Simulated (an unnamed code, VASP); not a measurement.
## One calculation of Be4Mo, two programs

```
CELL_PARAMETERS angstrom
3.25107 0.00000 0.00000
0.00000 3.25107 0.00000
0.00000 0.00000 4.41414
ATOMIC_POSITIONS crystal
Be 0.50000 0.50000 0.28166
Be 0.00000 0.50000 0.00000
Be 0.50000 0.50000 0.71834
Be 0.50000 0.00000 0.00000
Mo 0.00000 0.00000 0.50000
```

Alike in both runs: functional PBE; k mesh 12 × 12 × 8; occupations gaussian, width 0.1 eV; no spin polarisation.

The unnamed code relaxed the structure, and its values are those at the end. VASP's run is a single point on that final structure, the one shown.

|  | VASP | unnamed code |
| --- | --- | --- |
| version | VASP 6.6.1 | unnamed code |
| potentials or method | VASP PAW PBE potentials, release 64 (Be, Mo_sv) | scalar-relativistic, plane waves, PAW |
| plane-wave cutoff (eV) | 520 | 420 |
| valence electrons in the cell | 22 | 22 |

VASP gave:

- gap on the k mesh at the Fermi level (eV): none
- pressure (GPa): 0.3

Problem. Estimate the unnamed code's values.

Solution. gap on the k mesh at the Fermi level (eV): none; pressure (GPa): 0.0.

A gap of «none» marks a metal or a gap that the smearing closes.

How long it took:

- unnamed code: 55 s of wall time on 1 thread of an Intel Xeon at 2.5 GHz (Skylake/Cascade Lake), started by `dft run input.yaml --threads 1 --pin off --max-ram 2560MiB --backend cpu --events-out ev --progress --plain --runs-dir out`.

Each time is that of a single run on a host shared with other jobs, which can slow it. The unnamed code's time covers its whole relaxation, of 4 steps. The unnamed code was a development build.
